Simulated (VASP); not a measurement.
## Cs2BeVF6: single point with r2SCAN

The system is Cs2BeVF6.

```xyz
10
Lattice="0.0000 4.3098 4.3098 4.3098 0.0000 4.3098 4.3098 4.3098 0.0000" Properties=species:S:1:pos:R:3 pbc="T T T"
F     1.8532    4.3098    4.3098
F     4.3098    1.8532    4.3098
F     6.7664    4.3098    4.3098
F     4.3098    6.7664    4.3098
F     4.3098    4.3098    1.8532
F     4.3098    4.3098    6.7664
Be    4.3098    4.3098    4.3098
V     0.0000    0.0000    0.0000
Cs    2.1549    2.1549    2.1549
Cs    6.4647    6.4647    6.4647
```

- Program: VASP 6.6.1
- Task: single point
- Functional: r2SCAN
- Potentials or basis: VASP PAW PBE potentials, release 64 (F, Be, V_sv, Cs_sv)
- Cutoff: 520 eV
- k mesh: 4 × 4 × 4
- Occupations: fermi-dirac, width 0.1 eV
- Spin: no spin polarisation

* Pressure: 8.1 GPa
* Largest force: 1.014 eV/Å
* Band gap on the k mesh: zero (an odd number of electrons rules out a gap without spin polarisation)

Forces on the atoms (eV/Å):
```
F    1.014  0.000  0.000
F    0.000  1.014  0.000
F   -1.014  0.000  0.000
F    0.000 -1.014  0.000
F    0.000  0.000  1.014
F    0.000  0.000 -1.014
Be   0.000  0.000  0.000
V    0.000  0.000  0.000
Cs   0.000  0.000  0.000
Cs   0.000  0.000  0.000
```

Levels at points of the mesh, in eV from the Fermi level:
```
           k point  band 35  band 36  band 37  band 38  band 39  band 40
(0.00, 0.00, 0.00)    -5.74    -5.74    -0.34     0.10     0.10     0.10
(0.50, 0.00, 0.00)    -5.79    -5.79     0.08     0.12     0.12     0.18
(0.50, 0.50, 0.00)    -5.85    -5.76    -0.50     0.04     0.17     0.17
```

Wall time 8.7 min on 1 thread of Intel Xeon 8259CL (shared host), peak memory 0.4 GiB.

Caveat: the cell stands under pressure; the PAW data sets were made with another functional, which shifts forces and pressure a little; spin-orbit coupling is left out, which moves the levels of the heavy elements; an odd number of electrons without spin polarisation forces a metal; a magnetic or distorted state may lie lower; the run has no spin polarisation; semilocal functionals often make such compounds metallic where correlation or magnetic order opens a gap, which also shifts bond lengths. With open d or f shells a metallic result of r2SCAN can be an artefact of self-interaction; +U or a hybrid may open a gap.
